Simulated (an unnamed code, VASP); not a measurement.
**Two plane-wave programs on MgO**

File INCAR:

```
SYSTEM = MgO
PREC = Accurate ; ENCUT = 840
EDIFF = 1E-6 ; ISMEAR = 0
SIGMA = 0.1 ; LREAL = .False.
LASPH = .True. ; NELM = 120
ALGO = Normal ; ISIF = 2
LWAVE = .False. ; LCHARG = .True.
GGA = PE ; LELF = .True.
LVHAR = .True. ; NBANDS = 15
GGA_COMPAT = .False.
```

File KPOINTS:

```
regular mesh
0
Gamma
  9 9 9
  0 0 0
```

Contents of POSCAR:

```
MgO
1.0
    0.0000000000      2.1080000000      2.1080000000
    2.1080000000      0.0000000000      2.1080000000
    2.1080000000      2.1080000000      0.0000000000
Mg O
1 1
Direct
    0.0000000000      0.0000000000      0.0000000000
    0.5000000000      0.5000000000      0.5000000000
```

Input for the unnamed code:

```yaml
crystal:
  lattice:
    - [0.0, 2.108, 2.108]
    - [2.108, 0.0, 2.108]
    - [2.108, 2.108, 0.0]
  atoms:
    - { symbol: Mg, position: [0.0, 0.0, 0.0] }
    - { symbol: O, position: [0.5, 0.5, 0.5] }
hamiltonian:
  xc: pbe
  pseudopotentials: { kind: paw }
basis:
  ecutwfc: 600
kpoints:
  mp_grid: { grid: [9, 9, 9] }
scf:
  occupations: { method: gaussian, width: 0.1 }
  lower_state_search: "off"
output:
  forces: true
  stress: true
```

Alike in both runs: task single point; functional PBE; k mesh 9 × 9 × 9; occupations gaussian, width 0.1 eV; no spin polarisation.

|  | VASP | unnamed code |
| --- | --- | --- |
| version | VASP 6.6.1 | unnamed code |
| potentials or method | VASP PAW PBE potentials, release 64 (Mg_sv, O) | PAW, plane waves, scalar-relativistic |
| plane-wave cutoff (eV) | 840 | 600 |
| valence electrons in the cell | 16 | 16 |

The unnamed code gave:

```
pressure (GPa) : 4.2
```

Question: Which values does VASP return?

Answer: Pressure (GPa): 4.3.

The functional is the same, so the differences come from potentials, cutoffs and numerics.

Cost of the runs:

|  | unnamed code | VASP |
| --- | --- | --- |
| wall time | 0.52 s | not given |
| run on | 2 threads | 1 core |
| processor | Arm Neoverse V1 | Intel Xeon Platinum 8375C (Ice Lake) |
| launch command | `dft run input.yaml --threads 2 --pin off --max-ram 5120MiB --backend cpu --events-out ev --progress --plain --runs-dir out` | `mpirun -np 1 vasp_std > vasp.out` |

Each run was timed once on a host shared with other jobs, which can slow it. A run may also have computed things that aren't shown. The unnamed code was a development build.
